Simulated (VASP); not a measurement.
# CsTa (P4/mmm) in VASP: further runs

Runs on CsTa. Level: PBE. Tasks: single point, relaxation of cell and atoms.

Program: VASP 6.6.1. These are calculated values, not measurements. Logs are shortened: lines on timing, memory, paths and dates and some standing lists are left out, and cuts for length are marked.

## (1) The cell of the first run

Symmetry: P4/mmm, No. 123, tetragonal system. Conventional cell: a = 3.085 Å, b = 3.085 Å, c = 6.617 Å, α = 90.00°, β = 90.00°, γ = 90.00°. Within 4.1 Å of Cs (site symmetry 4/mmm) lie 4 Cs at 3.08 Å and 8 Ta at 3.96 Å. Ta (site symmetry 4/mmm) has 4 Ta at 3.08 Å and 8 Cs at 3.96 Å within 4.1 Å.

## (2) Single point, PBE

File INCAR:

```
SYSTEM = CsTa
  PREC = Accurate
  ENCUT = 520
  EDIFF = 1E-7
  ISMEAR = 0
  SIGMA = 0.1
  LREAL = .False.
  LASPH = .True.
  NELM = 80
  ALGO = Fast
  ISIF = 2
  LWAVE = .False.
  LCHARG = .True.
  GGA = PE
  LELF = .True.
  LVHAR = .True.
  NBANDS = 17
```

File KPOINTS:

```
regular mesh
0
Gamma
  16 16 12
  0 0 0
```

File POSCAR:

```
CsTa
1.0
    3.0845707523      0.0000000000      0.0000000000
    0.0000000000      3.0845707523      0.0000000000
    0.0000000000      0.0000000000      6.6169578207
Cs Ta
1 1
Direct
    0.5000000000      0.5000000000      0.5000000000
    0.0000000000      0.0000000000      0.0000000000
```

Potentials or basis: VASP PAW PBE potentials, release 64 (Cs_sv, Ta_pv).

Run with:

```sh
$ cat potpaw_PBE.64/Cs_sv/POTCAR potpaw_PBE.64/Ta_pv/POTCAR > POTCAR
$ mpirun -np 1 vasp_std > vasp.out
```

OUTCAR:

```text
SYSTEM = CsTa
   PREC = Accurate
   ENCUT = 520
   EDIFF = 1E-7
   ISMEAR = 0
   LREAL = .False.
   LASPH = .True.
   NELM = 80
   ISIF = 2
   GGA = PE

 ion  position               nearest neighbor table
   1  0.500  0.500  0.500-
   2  0.000  0.000  0.000-

  LATTYP: Found a simple tetragonal cell.
 ALAT       =     3.0845707523
 C/A-ratio  =     2.1451794600

  Lattice vectors:

 A1 = (   3.0845707523,   0.0000000000,   0.0000000000)
 A2 = (   0.0000000000,   3.0845707523,   0.0000000000)
 A3 = (   0.0000000000,   0.0000000000,   6.6169578207)

Analysis of symmetry for initial positions (statically):
=====================================================================
 Subroutine PRICEL returns:
 Original cell was already a primitive cell.

 Routine SETGRP: Setting up the symmetry group for a
 simple tetragonal supercell.

 Subroutine GETGRP returns: Found 16 space group operations
 (whereof 16 operations were pure point group operations)
 out of a pool of 16 trial point group operations.

The static configuration has the point symmetry D_4h.

Analysis of symmetry for dynamics (positions and initial velocities):
=====================================================================
 Subroutine PRICEL returns:
 Original cell was already a primitive cell.

 Routine SETGRP: Setting up the symmetry group for a
 simple tetragonal supercell.

 Subroutine GETGRP returns: Found 16 space group operations
 (whereof 16 operations were pure point group operations)
 out of a pool of 16 trial point group operations.

The dynamic configuration has the point symmetry D_4h.

 Subroutine INISYM returns: Found 16 space group operations
 (whereof 16 operations are pure point group operations),
 and found     1 'primitive' translations

----------------------------------------------------------------------------------------

                                     Primitive cell

  volume of cell :      62.9576

  direct lattice vectors                    reciprocal lattice vectors
     3.084570752  0.000000000  0.000000000     0.324194217  0.000000000  0.000000000
     0.000000000  3.084570752  0.000000000     0.000000000  0.324194217  0.000000000
     0.000000000  0.000000000  6.616957821     0.000000000  0.000000000  0.151126851

  length of vectors
     3.084570752  3.084570752  6.616957821     0.324194217  0.324194217  0.151126851

  position of ions in fractional coordinates (direct lattice)
     0.500000000  0.500000000  0.500000000
     0.000000000  0.000000000  0.000000000

  ion indices of the primitive-cell ions
   primitive index   ion index
                 1           1
                 2           2

----------------------------------------------------------------------------------------

 KPOINTS: regular mesh

Automatic generation of k-mesh.
 Grid dimensions read from file:
 generate k-points for:   16   16   12

 Generating k-lattice:

  Cartesian coordinates                     Fractional coordinates (reciprocal lattice)
     0.020262139  0.000000000  0.000000000     0.062500000  0.000000000  0.000000000
     0.000000000  0.020262139  0.000000000     0.000000000  0.062500000  0.000000000
     0.000000000  0.000000000  0.012593904     0.000000000  0.000000000  0.083333333

  Length of vectors
     0.020262139  0.020262139  0.012593904

  Shift w.r.t. Gamma in fractional coordinates (k-lattice)
     0.000000000  0.000000000  0.000000000

 Subroutine IBZKPT returns following result:
 ===========================================

 Found    315 irreducible k-points:

 Following reciprocal coordinates:
            Coordinates               Weight
  0.000000  0.000000  0.000000      1.000000
  0.062500  0.000000  0.000000      4.000000
  0.125000  0.000000  0.000000      4.000000
  0.187500  0.000000  0.000000      4.000000
  0.250000  0.000000  0.000000      4.000000
  0.312500  0.000000  0.000000      4.000000
[... 16 lines left out ...]
  0.437500  0.125000  0.000000      8.000000
  0.500000  0.125000  0.000000      4.000000
 [... further k-points ...]
   k-points           NKPTS =    315   k-points in BZ     NKDIM =    315   number of bands    NBANDS=     17
   number of dos      NEDOS =    301   number of ions     NIONS =      2
   total plane-waves  NPLWV =  28800
   dimension x,y,z NGX =    24 NGY =   24 NGZ =   50
   dimension x,y,z NGXF=    48 NGYF=   48 NGZF=  100
   ions per type =               1   1
   NGX,Y,Z   is equivalent  to a cutoff of  12.94, 12.94, 12.56 a.u.
   NGXF,Y,Z  is equivalent  to a cutoff of  25.87, 25.87, 25.12 a.u.
 SYSTEM =  CsTa
   PREC   = accura    normal or accurate (medium, high low for compatibility)
   ISTART =      0    job   : 0-new  1-cont  2-samecut
   ICHARG =      2    charge: 1-file 2-atom 10-const
   ISPIN  =      1    spin polarized calculation?
   LNONCOLLINEAR =      F non collinear calculations
   LSORBIT =      F    spin-orbit coupling
   LASPH  =      T    aspherical Exc in radial PAW
   ENCUT  =  520.0 eV  38.22 Ry    6.18 a.u.   5.74  5.74 12.30*2*pi/ulx,y,z
   NELM   =     80;   NELMIN=  2; NELMDL= -5     # of ELM steps
   EDIFF  = 0.1E-06   stopping-criterion for ELM
   LREAL  =      F    real-space projection
   EDIFFG = 0.1E-05   stopping-criterion for IOM
   NSW    =      0    number of steps for IOM
   IBRION =     -1    ionic relax: 0-MD 1-quasi-New 2-CG
   NFREE  =      0    steps in history (QN), initial steepest desc. (CG)
   ISIF   =      2    stress and relaxation
   ISYM   =      2    0-nonsym 1-usesym 2-fastsym
   POTIM  = 0.5000    time-step for ionic-motion
   TEBEG  =    0.0;   TEEND  =   0.0 temperature during run
   PSTRESS=    0.0 pullay stress
   NELECT =      20.0000    total number of electrons
   NUPDOWN=      -1.0000    fix difference up-down
   EMIN   =  10.00;   EMAX   =-10.00  energy-range for DOS
   EFERMI =   0.00;   METHOD = LEGACY
   ISMEAR =     0;   SIGMA  =   0.10  broadening in eV -4-tet -1-fermi 0-gaus
   EFERMI_NEDOS =   21; number of points for ismear=-14 and -15
   IALGO  =     68    algorithm
   IMIX   =      4    mixing-type and parameters
     AMIX     =   0.40;   BMIX     =  1.00
     AMIX_MAG =   1.60;   BMIX_MAG =  1.00
  volume/ion in A,a.u.               =      31.48       212.43
  Fermi-wavevector in a.u.,A,eV,Ry     =   1.117040  2.110900 16.977068  1.247779
  Thomas-Fermi vector in A             =   2.253660
   LORBIT       =      0    0 simple, 1 ext, 2 COOP (PROOUT), +10 PAW based schemes
   GGA     = PE    functional components
   LHFCALC =     F    Hartree Fock is set to
   AEXX    =    0.0000 exact exchange contribution
   IVDW    =     0    specifies the selected vdW correction
   LEPSILON=     F    determine dielectric tensor
   LRPA    =     F    only Hartree local field effects (RPA)
 non-spin polarized calculation
 RMM-DIIS sequential band-by-band and
 Gauss-broadening in eV      SIGMA  =   0.10
  energy-cutoff  :      520.00
  volume of cell :       62.96
 maximum number of plane-waves:      1712
 NGX is ok and might be reduce to    24

 number of electron      20.0000001 magnetization

 Free energy of the ion-electron system (eV)
  ---------------------------------------------------
  ext. energy  EPLUGINS =         0.00000000
  ---------------------------------------------------
  free energy    TOTEN  =        -8.47793972 eV

  energy without entropy =       -8.45880454  energy(sigma->0) =       -8.46837213

 E-fermi :   3.5988     XC(G=0):  -9.9451

 val. band max:        3.5975863076   @ k =   0.3125   0.1250   0.2500
 cond. band min:       3.6017601704   @ k =   0.5000   0.1875   0.0000
 fundamental gap:      0.0041738629
 Fermi energy:         3.5987788789

 k-point     1 :       0.0000    0.0000    0.0000
  band No.  band energies     occupation
      1     -31.1120      2.00000
      2     -30.7858      2.00000
      3     -30.7858      2.00000
      4     -20.1194      2.00000
      5      -6.7614      2.00000
      6      -3.7976      2.00000
[... 9 lines left out ...]
     16       7.5895      0.00000
     17      11.3811      0.00000

 k-point     2 :       0.0625    0.0000    0.0000
  band No.  band energies     occupation
      1     -31.1106      2.00000
      2     -30.8002      2.00000
      3     -30.7846      2.00000
      4     -20.0870      2.00000
      5      -6.7289      2.00000
      6      -4.1044      2.00000
[... 9 lines left out ...]
     16       7.4805      0.00000
     17      11.3577      0.00000

 k-point     3 :       0.1250    0.0000    0.0000
  band No.  band energies     occupation
      1     -31.1065      2.00000
      2     -30.8414      2.00000
      3     -30.7812      2.00000
      4     -19.9926      2.00000
      5      -6.6342      2.00000
      6      -4.8725      2.00000
[... 9 lines left out ...]
     16       7.3757      0.00000
     17      11.2854      0.00000

 k-point     4 :       0.1875    0.0000    0.0000
  band No.  band energies     occupation
      1     -31.1004      2.00000
      2     -30.9024      2.00000
      3     -30.7762      2.00000
      4     -19.8453      2.00000
      5      -6.4860      2.00000
      6      -5.8391      2.00000
[... 9 lines left out ...]
     16       8.7725      0.00000
     17      11.0266      0.00000
[... 343 lines left out ...]
      1     -31.0971      2.00000
      2     -31.0746      2.00000
      3     -30.8134      2.00000
      4     -19.1566      2.00000
      5      -8.2414      2.00000
      6      -5.7945      2.00000
[... 9 lines left out ...]
     16       9.1618      0.00000
     17       9.7896      0.00000

 k-point    23 :       0.4375    0.1250    0.0000
  band No.  band energies     occupation
      1     -31.1361      2.00000
      2     -31.0705      2.00000
      3     -30.8099      2.00000
      4     -19.0287      2.00000
      5      -8.6775      2.00000
      6      -5.6650      2.00000
[... 9 lines left out ...]
     16       9.0632      0.00000
     17       9.7514      0.00000

 k-point    24 :       0.5000    0.1250    0.0000
  band No.  band energies     occupation
      1     -31.1497      2.00000
      2     -31.0691      2.00000
      3     -30.8086      2.00000
      4     -18.9822      2.00000
      5      -8.8279      2.00000
      6      -5.6178      2.00000
[... 9 lines left out ...]
     16       9.0669      0.00000
     17       9.8365      0.00000

 [... further k-points ...]

------------------------ aborting loop because EDIFF is reached ----------------------------------------

  FORCE on cell =-STRESS in cart. coord.  units (eV):
  Direction    XX          YY          ZZ          XY          YZ          ZX
  --------------------------------------------------------------------------------------
  -------------------------------------------------------------------------------------
  Total        0.1278214      0.1278214      0.0631361      0.0000000      0.0000000      0.0000000
  in kB        3.2528674      3.2528674      1.6067205      0.0000000      0.0000000      0.0000000
  external PRESSURE =       2.7041518 kB  Pullay stress =       0.0000000 kB

 VOLUME and BASIS-vectors are now :
 -----------------------------------------------------------------------------
  energy-cutoff  :      520.00
  volume of cell :       62.96
      direct lattice vectors                 reciprocal lattice vectors
     3.084570752  0.000000000  0.000000000     0.324194217  0.000000000  0.000000000
     0.000000000  3.084570752  0.000000000     0.000000000  0.324194217  0.000000000
     0.000000000  0.000000000  6.616957821     0.000000000  0.000000000  0.151126851

 POSITION                                       TOTAL-FORCE (eV/Angst)
 -----------------------------------------------------------------------------------
      1.54229      1.54229      3.30848         0.000000      0.000000      0.000000
      0.00000      0.00000      0.00000         0.000000      0.000000      0.000000
 -----------------------------------------------------------------------------------
    total drift:                                0.000000      0.000000      0.000000

  FREE ENERGIE OF THE ION-ELECTRON SYSTEM (eV)
  ---------------------------------------------------
  free  energy   TOTEN  =        -8.4779397210 eV

  energy  without entropy=       -8.4588045371  energy(sigma->0) =       -8.46837213
```

Wall time 7.3 min (1 thread of Oxide Virtual Turin-like, shared host); peak memory 0.41 GiB.

What came out:

- Free energy: -8.4779 eV
- Pressure: 0.3 GPa
- Band gap on the k mesh: zero (bands 10 and 11 overlap by 0.89 eV)

Stress tensor (GPa, compression positive):
```
0.33 0.00 0.00
0.00 0.33 0.00
0.00 0.00 0.16
```

Caveat: spin-orbit coupling is left out, which moves the levels of the heavy elements.

## (3) Relaxation of cell and atoms, PBE

This run uses another cell than the first one, of 32.52 Å³/atom.

File INCAR:

```
SYSTEM = CsTa
  PREC = Accurate
  ENCUT = 600
  EDIFF = 1E-7
  ISMEAR = 0
  SIGMA = 0.1
  LREAL = .FALSE.
  LASPH = .TRUE.
  NELM = 100
  ALGO = Fast
  ISIF = 3
  LWAVE = .FALSE.
  LCHARG = .FALSE.
  GGA = PE
  IBRION = 2
  NSW = 100
  EDIFFG = -0.01
```

File KPOINTS:

```
Automatic mesh
0
G
  16 16 12
  0 0 0
```

File POSCAR:

```
CsTa
1.0
    3.6745884375      0.0000000000      0.0000000000
    0.0000000000      3.6745884375      0.0000000000
    0.0000000000      0.0000000000      4.8163355592
Cs Ta
1 1
Direct
    0.5000000000      0.5000000000      0.5000000000
    0.0000000000      0.0000000000      0.0000000000
```

Potentials or basis: VASP PAW PBE potentials, release 64 (Cs_sv, Ta_pv).

Run with:

```sh
$ cat potpaw_PBE.64/Cs_sv/POTCAR potpaw_PBE.64/Ta_pv/POTCAR > POTCAR
$ mpirun -np 1 vasp_std > vasp.out
```

Wall time 44 min (1 thread of Oxide Virtual Turin-like, shared host); peak memory 0.5 GiB.

The run converged. Its results:

| Item | Value |
| --- | --- |
| Free energy | -8.4758 eV |
| Relaxed volume | 31.64 Å³/atom |
| Relaxed cell | a = 3.091 Å, b = 3.091 Å, c = 6.624 Å, α = 90.00°, β = 90.00°, γ = 90.00° |
| Space group after relaxing (to 0.1 Å) | P4/mmm (No. 123) |
| Energy gained by relaxing | 571.5 meV/atom |
| Ionic steps | 14 |
| Pressure after relaxing | 0.0 GPa |
| Band gap on the k mesh | zero (bands 10 and 11 overlap by 0.88 eV) |

Step by step:
| step | energy change (eV) | largest force (eV/Å) | pressure (GPa) | volume (Å³) |
| --- | --- | --- | --- | --- |
| 1 | 0.0000 | 0.0000 | -2.10 | 65.03 |
| 2 | -0.3136 | 0.0000 | -1.01 | 60.93 |
| 3 | -0.7520 | 0.0000 | 9.11 | 50.65 |
| 4 | -0.7705 | 0.0000 | 5.41 | 52.68 |
| 5 | -0.7720 | 0.0000 | 7.21 | 51.60 |
| 6 | -0.8988 | 0.0000 | 7.40 | 52.74 |
| 7 | -0.9406 | 0.0000 | 8.63 | 54.09 |
| 8 | -1.1183 | 0.0000 | 2.56 | 60.02 |
| 9 | -1.1405 | 0.0000 | -0.46 | 64.43 |
| 10 | -1.1421 | 0.0000 | 0.09 | 63.52 |
| 11 | -1.1420 | 0.0000 | 0.22 | 63.32 |
| 12 | -1.1426 | 0.0000 | 0.18 | 63.23 |
| 13 | -1.1429 | 0.0000 | 0.14 | 63.10 |
| 14 | -1.1430 | 0.0000 | 0.03 | 63.27 |

Final structure:
```
Cs Ta
1.0
     3.09065    0.00000    0.00000
     0.00000    3.09065    0.00000
     0.00000    0.00000    6.62380
Cs Ta
1 1
Direct
  0.50000 0.50000 0.50000
  0.00000 0.00000 0.00000
```

Levels at points of the mesh, in eV from the Fermi level:
| k point | band 8 | band 9 | band 10 | band 11 | band 12 | band 13 |
| --- | --- | --- | --- | --- | --- | --- |
| (0.00, 0.00, 0.00) | -5.09 | -1.41 | -0.77 | 2.00 | 2.47 | 2.47 |
| (0.50, 0.00, 0.00) | -2.16 | -0.64 | 0.03 | 0.22 | 0.45 | 1.88 |
| (0.50, 0.50, 0.00) | -2.03 | -1.48 | -0.57 | -0.57 | 2.25 | 4.31 |
| (0.00, 0.00, 0.50) | -4.41 | -1.40 | -0.50 | 0.16 | 1.94 | 2.32 |
| (0.50, 0.00, 0.50) | -2.65 | -1.30 | -0.53 | 1.13 | 1.86 | 2.87 |
| (0.50, 0.50, 0.50) | -1.84 | -1.05 | -0.07 | -0.07 | 0.85 | 2.04 |

Caveat: a cell axis changed by over 15 % at a fixed basis, so the end point is rough; spin-orbit coupling is left out, which moves the levels of the heavy elements.
